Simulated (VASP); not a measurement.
# Ti (Fd-3m) in VASP: further runs

Runs on Ti. Level: PBEsol. Tasks: single point.

All numbers are computed with VASP 6.6.1; they aren't measurements. Logs are shortened: lines on timing, memory, paths and dates and some standing lists are left out, and cuts for length are marked.

## 1. The cell of the first run

It takes space group Fd-3m (No. 227, cubic). The conventional cell has a = 6.896 Å, b = 6.896 Å, c = 6.896 Å, α = 90.00°, β = 90.00°, γ = 90.00°. Ti (site symmetry -43m) has 4 Ti at 2.99 Å within 3.9 Å.

This isn't the form of Ti at room conditions, which is hcp.

## 2. Single point, PBEsol

File INCAR:

```
SYSTEM = Ti
ALGO = Normal
EDIFF = 1E-6
ENCUT = 500
GGA = PS
GGA_COMPAT = .False.
ISIF = 2
ISMEAR = 0
LASPH = .True.
LCHARG = .False.
LREAL = .False.
LWAVE = .False.
NBANDS = 19
NELM = 120
PREC = Accurate
SIGMA = 0.1
```

File KPOINTS:

```
k-points
0
Gamma
  4 4 4
  0 0 0
```

File POSCAR:

```
Ti
1.0
    0.0000000000      3.4480034714      3.4480034714
    3.4480034714      0.0000000000      3.4480034714
    3.4480034714      3.4480034714      0.0000000000
Ti
2
Direct
    0.5000000000      0.5000000000      0.5000000000
    0.7500000000      0.7500000000      0.7500000000
```

Potentials or basis: VASP PAW PBE potentials, release 64 (Ti_sv).

The run is started by

```console
> cat potpaw_PBE.64/Ti_sv/POTCAR > POTCAR
> mpirun -np 1 vasp_std > vasp.out
```

OUTCAR:

```text
SYSTEM = Ti
   EDIFF = 1E-6
   ENCUT = 500
   GGA = PS
   ISIF = 2
   ISMEAR = 0
   LASPH = .True.
   LREAL = .False.
   NELM = 120
   PREC = Accurate

 ion  position               nearest neighbor table
   1  0.500  0.500  0.500-
   2  0.750  0.750  0.750-

  LATTYP: Found a face centered cubic cell.
 ALAT       =     6.8960069428

  Lattice vectors:

 A1 = (   0.0000000000,   3.4480034714,   3.4480034714)
 A2 = (   3.4480034714,   0.0000000000,   3.4480034714)
 A3 = (   3.4480034714,   3.4480034714,   0.0000000000)

Analysis of symmetry for initial positions (statically):
=====================================================================
 Subroutine PRICEL returns:
 Original cell was already a primitive cell.

 Routine SETGRP: Setting up the symmetry group for a
 face centered cubic supercell.

 Subroutine GETGRP returns: Found 48 space group operations
 (whereof 24 operations were pure point group operations)
 out of a pool of 48 trial point group operations.

The static configuration has the point symmetry T_d .
 The point group associated with its full space group is O_h .

Analysis of symmetry for dynamics (positions and initial velocities):
=====================================================================
 Subroutine PRICEL returns:
 Original cell was already a primitive cell.

 Routine SETGRP: Setting up the symmetry group for a
 face centered cubic supercell.

 Subroutine GETGRP returns: Found 48 space group operations
 (whereof 24 operations were pure point group operations)
 out of a pool of 48 trial point group operations.

The dynamic configuration has the point symmetry T_d .
 The point group associated with its full space group is O_h .

 Subroutine INISYM returns: Found 48 space group operations
 (whereof 24 operations are pure point group operations),
 and found     1 'primitive' translations

----------------------------------------------------------------------------------------

                                     Primitive cell

  volume of cell :      81.9848

  direct lattice vectors                    reciprocal lattice vectors
     0.000000000  3.448003471  3.448003471    -0.145011455  0.145011455  0.145011455
     3.448003471  0.000000000  3.448003471     0.145011455 -0.145011455  0.145011455
     3.448003471  3.448003471  0.000000000     0.145011455  0.145011455 -0.145011455

  length of vectors
     4.876213272  4.876213272  4.876213272     0.251167208  0.251167208  0.251167208

  position of ions in fractional coordinates (direct lattice)
     0.500000000  0.500000000  0.500000000
     0.750000000  0.750000000  0.750000000

  ion indices of the primitive-cell ions
   primitive index   ion index
                 1           1
                 2           2

----------------------------------------------------------------------------------------

 KPOINTS: k-points

Automatic generation of k-mesh.
 Grid dimensions read from file:
 generate k-points for:    4    4    4

 Generating k-lattice:

  Cartesian coordinates                     Fractional coordinates (reciprocal lattice)
    -0.036252864  0.036252864  0.036252864     0.250000000  0.000000000  0.000000000
     0.036252864 -0.036252864  0.036252864     0.000000000  0.250000000  0.000000000
     0.036252864  0.036252864 -0.036252864     0.000000000  0.000000000  0.250000000

  Length of vectors
     0.062791802  0.062791802  0.062791802

  Shift w.r.t. Gamma in fractional coordinates (k-lattice)
     0.000000000  0.000000000  0.000000000

 Subroutine IBZKPT returns following result:
 ===========================================

 Found      8 irreducible k-points:

 Following reciprocal coordinates:
            Coordinates               Weight
  0.000000  0.000000  0.000000      1.000000
  0.250000  0.000000  0.000000      8.000000
  0.500000  0.000000  0.000000      4.000000
  0.250000  0.250000  0.000000      6.000000
  0.500000  0.250000  0.000000     24.000000
 -0.250000  0.250000  0.000000     12.000000
  0.500000  0.500000  0.000000      3.000000
 -0.250000  0.500000  0.250000      6.000000
   k-points           NKPTS =      8   k-points in BZ     NKDIM =      8   number of bands    NBANDS=     19
   number of dos      NEDOS =    301   number of ions     NIONS =      2
   total plane-waves  NPLWV =  46656
   dimension x,y,z NGX =    36 NGY =   36 NGZ =   36
   dimension x,y,z NGXF=    72 NGYF=   72 NGZF=   72
   ions per type =               2
   NGX,Y,Z   is equivalent  to a cutoff of  12.27, 12.27, 12.27 a.u.
   NGXF,Y,Z  is equivalent  to a cutoff of  24.55, 24.55, 24.55 a.u.
 SYSTEM =  Ti
   PREC   = accura    normal or accurate (medium, high low for compatibility)
   ISTART =      0    job   : 0-new  1-cont  2-samecut
   ICHARG =      2    charge: 1-file 2-atom 10-const
   ISPIN  =      1    spin polarized calculation?
   LNONCOLLINEAR =      F non collinear calculations
   LSORBIT =      F    spin-orbit coupling
   LASPH  =      T    aspherical Exc in radial PAW
   ENCUT  =  500.0 eV  36.75 Ry    6.06 a.u.   8.89  8.89  8.89*2*pi/ulx,y,z
   NELM   =    120;   NELMIN=  2; NELMDL= -5     # of ELM steps
   EDIFF  = 0.1E-05   stopping-criterion for ELM
   LREAL  =      F    real-space projection
   EDIFFG = 0.1E-04   stopping-criterion for IOM
   NSW    =      0    number of steps for IOM
   IBRION =     -1    ionic relax: 0-MD 1-quasi-New 2-CG
   NFREE  =      0    steps in history (QN), initial steepest desc. (CG)
   ISIF   =      2    stress and relaxation
   ISYM   =      2    0-nonsym 1-usesym 2-fastsym
   POTIM  = 0.5000    time-step for ionic-motion
   TEBEG  =    0.0;   TEEND  =   0.0 temperature during run
   PSTRESS=    0.0 pullay stress
   NELECT =      24.0000    total number of electrons
   NUPDOWN=      -1.0000    fix difference up-down
   EMIN   =  10.00;   EMAX   =-10.00  energy-range for DOS
   EFERMI =   0.00;   METHOD = LEGACY
   ISMEAR =     0;   SIGMA  =   0.10  broadening in eV -4-tet -1-fermi 0-gaus
   EFERMI_NEDOS =   21; number of points for ismear=-14 and -15
   IALGO  =     38    algorithm
   IMIX   =      4    mixing-type and parameters
     AMIX     =   0.40;   BMIX     =  1.00
     AMIX_MAG =   1.60;   BMIX_MAG =  1.00
  volume/ion in A,a.u.               =      40.99       276.63
  Fermi-wavevector in a.u.,A,eV,Ry     =   1.087012  2.054154 16.076568  1.181594
  Thomas-Fermi vector in A             =   2.223161
   LORBIT       =      0    0 simple, 1 ext, 2 COOP (PROOUT), +10 PAW based schemes
   GGA     = PS    functional components
   LHFCALC =     F    Hartree Fock is set to
   AEXX    =    0.0000 exact exchange contribution
   IVDW    =     0    specifies the selected vdW correction
   LEPSILON=     F    determine dielectric tensor
   LRPA    =     F    only Hartree local field effects (RPA)
 non-spin polarized calculation
 Gauss-broadening in eV      SIGMA  =   0.10
  energy-cutoff  :      500.00
  volume of cell :       81.98
 maximum number of plane-waves:      2120
   NGX = 17   NGY = 17   NGZ = 17

 number of electron      23.9999987 magnetization

 Free energy of the ion-electron system (eV)
  ---------------------------------------------------
  ext. energy  EPLUGINS =         0.00000000
  ---------------------------------------------------
  free energy    TOTEN  =       -10.36364994 eV

  energy without entropy =      -10.28790844  energy(sigma->0) =      -10.32577919

 E-fermi :   1.4017     XC(G=0):  -7.8408

 val. band max:        1.4005417506   @ k =   0.0000   0.0000   0.0000
 cond. band min:       1.4082578725   @ k =   0.5000   0.0000   0.0000
 fundamental gap:      0.0077161219
 Fermi energy:         1.4016875882

 k-point     1 :       0.0000    0.0000    0.0000
  band No.  band energies     occupation
      1     -55.6216      2.00000
      2     -55.5637      2.00000
      3     -31.9992      2.00000
      4     -31.9992      2.00000
      5     -31.9992      2.00000
      6     -31.8583      2.00000
      7     -31.8583      2.00000
      8     -31.8583      2.00000
      9      -2.1700      2.00000
     10       1.3478      1.55367
     11       1.3478      1.55366
     12       1.3478      1.55366
     13       1.4005      1.01294
     14       1.4005      1.01293
     15       2.4323      0.00000
     16       2.4323      0.00000
     17       2.4323      0.00000
     18       3.4467      0.00000
     19       3.4467      0.00000

 k-point     2 :       0.2500    0.0000    0.0000
  band No.  band energies     occupation
      1     -55.6155      2.00000
      2     -55.5697      2.00000
      3     -32.0063      2.00000
      4     -32.0063      2.00000
      5     -31.9958      2.00000
      6     -31.8628      2.00000
      7     -31.8513      2.00000
      8     -31.8513      2.00000
      9      -1.5720      2.00000
     10       1.2475      1.97074
     11       1.2475      1.97074
     12       1.3291      1.69529
     13       1.6089      0.00338
     14       1.6089      0.00338
     15       1.9398      0.00000
     16       2.4837      0.00000
     17       2.4837      0.00000
     18       3.4086      0.00000
     19       3.4086      0.00000

 k-point     3 :       0.5000    0.0000    0.0000
  band No.  band energies     occupation
      1     -55.6071      2.00000
      2     -55.5781      2.00000
      3     -32.0128      2.00000
      4     -32.0128      2.00000
      5     -31.9922      2.00000
      6     -31.8674      2.00000
      7     -31.8448      2.00000
      8     -31.8448      2.00000
      9      -0.4559      2.00000
     10       0.8674      2.00000
     11       1.4083      0.92597
     12       1.4232      0.76086
     13       1.4232      0.76085
     14       1.4287      0.70276
     15       1.4287      0.70275
     16       2.7810      0.00000
     17       2.7810      0.00000
     18       3.2617      0.00000
     19       3.2618      0.00000

 k-point     4 :       0.2500    0.2500    0.0000
  band No.  band energies     occupation
      1     -55.6131      2.00000
      2     -55.5721      2.00000
      3     -32.0139      2.00000
      4     -32.0139      2.00000
      5     -31.9791      2.00000
      6     -31.8795      2.00000
      7     -31.8438      2.00000
      8     -31.8438      2.00000
      9      -1.3615      2.00000
     10       0.9520      2.00000
     11       1.4403      0.58518
     12       1.4403      0.58518
     13       1.6634      0.00021
     14       1.7023      0.00002
     15       1.7090      0.00001
     16       2.6352      0.00000
     17       2.6352      0.00000
     18       3.1549      0.00000
     19       3.5343      0.00000

 k-point     5 :       0.5000    0.2500    0.0000
  band No.  band energies     occupation
      1     -55.6029      2.00000
      2     -55.5824      2.00000
      3     -32.0249      2.00000
      4     -32.0199      2.00000
      5     -31.9623      2.00000
      6     -31.8969      2.00000
      7     -31.8379      2.00000
      8     -31.8335      2.00000
      9      -0.1992      2.00000
     10       0.8570      2.00000
     11       1.2049      1.99463
     12       1.3041      1.83265
     13       1.4362      0.62536
     14       1.8000      0.00000
     15       1.8127      0.00000
     16       2.6730      0.00000
     17       2.7329      0.00000
     18       3.2512      0.00000
     19       3.4643      0.00000

 k-point     6 :      -0.2500    0.2500    0.0000
  band No.  band energies     occupation
      1     -55.6071      2.00000
      2     -55.5782      2.00000
      3     -32.0234      2.00000
      4     -32.0128      2.00000
      5     -31.9748      2.00000
      6     -31.8840      2.00000
      7     -31.8448      2.00000
      8     -31.8350      2.00000
      9      -0.6736      2.00000
     10       1.1477      1.99967
     11       1.2195      1.99002
     12       1.2382      1.97923
     13       1.4312      0.67673
     14       1.8487      0.00000
     15       1.8568      0.00000
     16       2.3302      0.00000
     17       2.9488      0.00000
     18       2.9933      0.00000
     19       3.5098      0.00000

 k-point     7 :       0.5000    0.5000    0.0000
  band No.  band energies     occupation
      1     -55.5926      2.00000
      2     -55.5926      2.00000
      3     -32.0265      2.00000
      4     -32.0265      2.00000
      5     -31.9299      2.00000
      6     -31.9299      2.00000
      7     -31.8314      2.00000
      8     -31.8314      2.00000
      9       0.6697      2.00000
     10       0.6697      2.00000
     11       0.9469      2.00000
     12       0.9469      2.00000
     13       1.4952      0.18621
     14       1.4952      0.18621
     15       2.4333      0.00000
     16       2.4333      0.00000
     17       3.3757      0.00000
     18       3.3757      0.00000
     19       3.7606      0.00000

 k-point     8 :      -0.2500    0.5000    0.2500
  band No.  band energies     occupation
      1     -55.5927      2.00000
      2     -55.5927      2.00000
      3     -32.0267      2.00000
      4     -32.0267      2.00000
      5     -31.9296      2.00000
      6     -31.9296      2.00000
      7     -31.8316      2.00000
      8     -31.8316      2.00000
      9       0.7424      2.00000
     10       0.7424      2.00000
     11       0.9331      2.00000
     12       0.9331      2.00000
     13       1.7584      0.00000
     14       1.7584      0.00000
     15       2.0424      0.00000
     16       2.0424      0.00000
     17       3.4954      0.00000
     18       3.4988      0.00000
     19       3.5892      0.00000

------------------------ aborting loop because EDIFF is reached ----------------------------------------

  FORCE on cell =-STRESS in cart. coord.  units (eV):
  Direction    XX          YY          ZZ          XY          YZ          ZX
  --------------------------------------------------------------------------------------
  -------------------------------------------------------------------------------------
  Total       -4.2256069     -4.2256069     -4.2256069     -0.0000000     -0.0000000     -0.0000000
  in kB      -82.5784253    -82.5784253    -82.5784253     -0.0000000     -0.0000000     -0.0000000
  external PRESSURE =     -82.5784253 kB  Pullay stress =       0.0000000 kB

 VOLUME and BASIS-vectors are now :
 -----------------------------------------------------------------------------
  energy-cutoff  :      500.00
  volume of cell :       81.98
      direct lattice vectors                 reciprocal lattice vectors
     0.000000000  3.448003471  3.448003471    -0.145011455  0.145011455  0.145011455
     3.448003471  0.000000000  3.448003471     0.145011455 -0.145011455  0.145011455
     3.448003471  3.448003471  0.000000000     0.145011455  0.145011455 -0.145011455

 POSITION                                       TOTAL-FORCE (eV/Angst)
 -----------------------------------------------------------------------------------
      3.44800      3.44800      3.44800        -0.000000     -0.000000     -0.000000
      5.17201      5.17201      5.17201         0.000000      0.000000      0.000000
 -----------------------------------------------------------------------------------
    total drift:                                0.000000      0.000000      0.000000

  FREE ENERGIE OF THE ION-ELECTRON SYSTEM (eV)
  ---------------------------------------------------
  free  energy   TOTEN  =       -10.3636499358 eV

  energy  without entropy=      -10.2879084384  energy(sigma->0) =      -10.32577919
```

It took 9.6 s on 1 thread of Intel Xeon Platinum 8559C (Emerald Rapids), shared host; peak memory 0.19 GiB.

What came out:

* Free energy: -10.3636 eV
* Pressure: -8.3 GPa
* Band gap on the k mesh: zero (bands 12 and 13 overlap by 0.04 eV)

Caveat: the k points lie up to 0.39 Å⁻¹ apart; the PAW data sets were made with another functional, which shifts forces and pressure a little.

## 3. Single point, PBEsol

This run uses another cell than the first one, of 20.83 Å³/atom.

File INCAR:

```
SYSTEM = Ti
PREC = Accurate
ENCUT = 500
EDIFF = 1E-6
ISMEAR = 0
SIGMA = 0.1
LREAL = .FALSE.
LASPH = .TRUE.
NELM = 120
ALGO = Normal
ISIF = 2
LWAVE = .FALSE.
LCHARG = .FALSE.
GGA = PS
NBANDS = 19
GGA_COMPAT = .FALSE.
```

File KPOINTS:

```
regular mesh
0
G
  6 6 6
  0 0 0
```

File POSCAR:

```
Ti
1.0
    0.0000000000      2.7512956863      2.7512956863
    2.7512956863      0.0000000000      2.7512956863
    2.7512956863      2.7512956863      0.0000000000
Ti
2
Direct
    0.5000000000      0.5000000000      0.5000000000
    0.7500000000      0.7500000000      0.7500000000
```

Potentials or basis: VASP PAW PBE potentials, release 64 (Ti_sv).

The run is started by

```console
> cat potpaw_PBE.64/Ti_sv/POTCAR > POTCAR
> mpirun -np 1 vasp_std > vasp.out
```

Run time: 8.8 s. Hardware: 1 thread of Intel Xeon Platinum 8559C (Emerald Rapids), shared host; peak memory 0.15 GiB.

The run converged. Its results:

- Free energy: -11.9251 eV
- Pressure: 0.3 GPa
- Band gap on the k mesh: zero (bands 12 and 13 overlap by 0.25 eV)

Levels at points of the mesh, in eV from the Fermi level:
```
           k point  band 9  band 10  band 11  band 12  band 13  band 14  band 15  band 16
(0.00, 0.00, 0.00)   -4.95    -0.74    -0.74    -0.13    -0.13    -0.13     1.87     1.87
(0.50, 0.00, 0.00)   -1.74    -1.50    -0.72    -0.72    -0.14    -0.14     0.63     2.77
(0.50, 0.50, 0.00)   -2.00    -2.00    -0.04    -0.04     0.46     0.46     1.65     1.65
```

Caveat: the PAW data sets were made with another functional, which shifts forces and pressure a little.
